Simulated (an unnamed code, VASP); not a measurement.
## In2Se3 in VASP and in the unnamed code

```
Se In
1.0
     4.10082    0.00000    0.00000
    -2.05041    3.55142    0.00000
     0.00000    0.00000   28.01322
Se In
3 2
Cartesian
  0.6835 3.5514 13.6080
  2.7339 2.3676 17.4909
  0.6835 3.5514 20.5020
  2.7339 2.3676 14.9289
  0.6835 1.1838 19.1813
```

Alike in both runs: task single point; functional PBE; k mesh 9 × 9 × 1; occupations gaussian, width 0.04 eV; no spin polarisation.

|  | VASP | unnamed code |
| --- | --- | --- |
| version | VASP 6.6.1 | unnamed code |
| potentials or method | VASP PAW PBE potentials, release 64 (Se, In_d) | scalar-relativistic, plane waves, PAW |
| plane-wave cutoff (eV) | 400 | 420 |
| valence electrons in the cell | 44 | 74 |

```tsv
	VASP	unnamed code	unnamed code less VASP
gap on the k mesh at the Fermi level (eV)	0.88	0.89	+0.008
least direct gap on the mesh (eV)	0.98	0.99	+0.009
rms of the force components (eV/Å)	0.137	0.140	+0.0028
```

VASP's potentials hold 44 valence electrons a cell and the unnamed code's 74, so a difference there can come from the potentials and not from the codes.

How long it took:

|  | VASP | unnamed code |
| --- | --- | --- |
| wall time | not given | 9.2 s |
| run on | 1 core | 2 threads |
| processor | Intel Xeon 8481C | AMD EPYC 7R13 (Zen 3) |
| launch command | `mpirun -np 1 vasp_std > vasp.out` | `dft run input.yaml --threads 2 --pin off --max-ram 32768MiB --backend cpu --events-out ev --progress --plain --runs-dir out` |

Each time is that of a single run on a host shared with other jobs, which can slow it. A run may also have computed things that aren't shown. The unnamed code was a development build.
